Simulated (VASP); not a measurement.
Here is a VASP 6.6.1 calculation.

The input INCAR:

```
PREC = Accurate
ENCUT = 400
EDIFF = 1E-6
ISMEAR = 0
SIGMA = 0.05
LREAL = False
LASPH = True
NELM = 120
ALGO = Normal
ISIF = 2
LWAVE = False
LCHARG = True
GGA = CA
LELF = True
LVHAR = True
NBANDS = 84
GGA_COMPAT = False
```

File KPOINTS:

```
regular mesh
0
Gamma
  4 3 3
```

POSCAR

```
Zn12H
1.0
    5.3200000000      0.0000000000      0.0000000000
   -3.9900000000      6.9108830000      0.0000000000
    0.0000000000      0.0000000000      4.9369600000
Zn H
12 1
Direct
   -0.0046572861     -0.0098731233      0.0073123947
    0.1740837676      0.2085172040      0.5329723149
    0.0091161056      0.3287828777      0.0072779605
    0.1812370286      0.5413691709      0.5070531258
    0.0333289192      0.6821458271      0.0699055694
    0.1856086295      0.8839115060      0.5367061917
    0.5134797836      0.0048422177      0.0036366509
    0.6843831690      0.2089106414      0.5024008702
    0.4811492094      0.3092651113      0.0659521244
    0.6770198739      0.5483024383      0.4978782490
    0.4936938680      0.6663908215      0.0025226050
    0.6780445628      0.8778310963      0.5195190968
    0.7231506337      0.5205349302     -0.1357904459
```

Potentials or basis: VASP PAW LDA potentials, release 64 (Zn, H).

Run with:

```bash
$ cat potpaw_LDA.64/Zn/POTCAR potpaw_LDA.64/H/POTCAR > POTCAR
$ mpirun -np 1 vasp_std > vasp.out
```

Estimate the pressure.

-6.1 GPa.

Predict the largest force.

0.116 eV/Å.

Predict the band gap on the k mesh.

zero (an odd number of electrons rules out a gap without spin polarisation).

Stress tensor (GPa, compression positive):
```
-4.16 -1.62 -0.38
-1.62 -9.12  0.19
-0.38  0.19 -4.92
```

Caveat: the k points lie up to 0.42 Å⁻¹ apart, too coarse for converged energies and pressures of a metal.

Cost: the LDA single point behind this (13 atoms in its input) needed 4.1 min (wall time) on one MPI rank of virtual AMD Turin. The host was shared with other jobs.
